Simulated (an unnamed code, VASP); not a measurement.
P: VASP beside the unnamed code

The input INCAR:

```
SYSTEM = P
ALGO     = Normal         ! electronic algorithm
EDIFF    = 1E-7           ! SCF threshold, eV
EDIFFG   = -0.01          ! ionic threshold
ENCUT    = 600            ! plane-wave cutoff, eV
GGA      = PE             ! functional
IBRION   = 2              ! ionic algorithm
ISIF     = 3              ! what is computed and relaxed
ISMEAR   = 0              ! smearing method
LASPH    = .True.         ! aspherical terms in the spheres
LCHARG   = .False.        ! write CHGCAR
LREAL    = .False.        ! projectors in reciprocal space
LWAVE    = .False.        ! write WAVECAR
NELM     = 100            ! most SCF steps
NSW      = 100            ! ionic steps
PREC     = Accurate       ! precision mode
SIGMA    = 0.1            ! smearing width, eV
```

File KPOINTS:

```
k-points
0
Gamma
  18 18 18
  0 0 0
```

The input POSCAR:

```
P
1.0
    1.7418811377      1.0056755437      3.1095308353
   -1.7418811377      1.0056755437      3.1095308353
    0.0000000000     -2.0113510874      3.1095308353
P
2
Direct
    0.2278210901      0.2278210901      0.2278210901
    0.7721789099      0.7721789099      0.7721789099
```

Input for the unnamed code:

```yaml
crystal:
  lattice:
    - [1.7418811377, 1.0056755437, 3.1095308353]
    - [-1.7418811377, 1.0056755437, 3.1095308353]
    - [0.0, -2.0113510874, 3.1095308353]
  atoms:
    - { symbol: P, position: [0.2278210901, 0.2278210901, 0.2278210901] }
    - { symbol: P, position: [0.7721789099, 0.7721789099, 0.7721789099] }
basis:
  ecutwfc: 420
kpoints:
  mp_grid: { grid: [18, 18, 18] }
hamiltonian:
  xc: pbe
scf:
  occupations: { method: gaussian, width: 0.1 }
output:
  forces: true
  stress: true
  eigenvalues: true
  write_density: true
  write_potential: true
  elf: true
  volumetric_format: npy
relax:
  adjacent_minimum: "off"
  f_tol: 0.01
  max_steps: 80
  cell: { stress_tol: 0.05 }
```

Change from the starting cell: the structure that the rattled cell fell into.

Alike in both runs: task relaxation of cell and atoms; functional PBE; k mesh 18 × 18 × 18; occupations gaussian, width 0.1 eV; no spin polarisation.

|  | VASP | unnamed code |
| --- | --- | --- |
| version | VASP 6.6.1 | unnamed code |
| potentials or method | VASP PAW PBE potentials, release 64 (P) | scalar-relativistic, plane waves, PAW |
| plane-wave cutoff (eV) | 600 | 420 |
| valence electrons in the cell | 10 | 10 |

|  | VASP | unnamed code | unnamed code less VASP |
| --- | --- | --- | --- |
| gap on the k mesh at the Fermi level, each at its own relaxed structure (eV) | none | none | - |
| relaxed volume (Å³/atom) | 16.11 | 16.11 | -0.003 |
| relaxed length of the cell vector where the two differ most in proportion (Å) | 3.675 | 3.669 | -0.0057 |

A gap of «none» marks a metal or a gap that the smearing closes.

Time and hardware:

- unnamed code: 149 s of wall time on 1 thread of an Arm Neoverse N1, started by `dft run input.yaml --threads 1 --pin off --max-ram 2560MiB --backend cpu --events-out ev --progress --plain --runs-dir out`.

Each time is that of a single run on a shared host, so it is rough. The unnamed code's time covers its whole relaxation, of 6 steps. The unnamed code was a development build. These times show the scale of the cost.
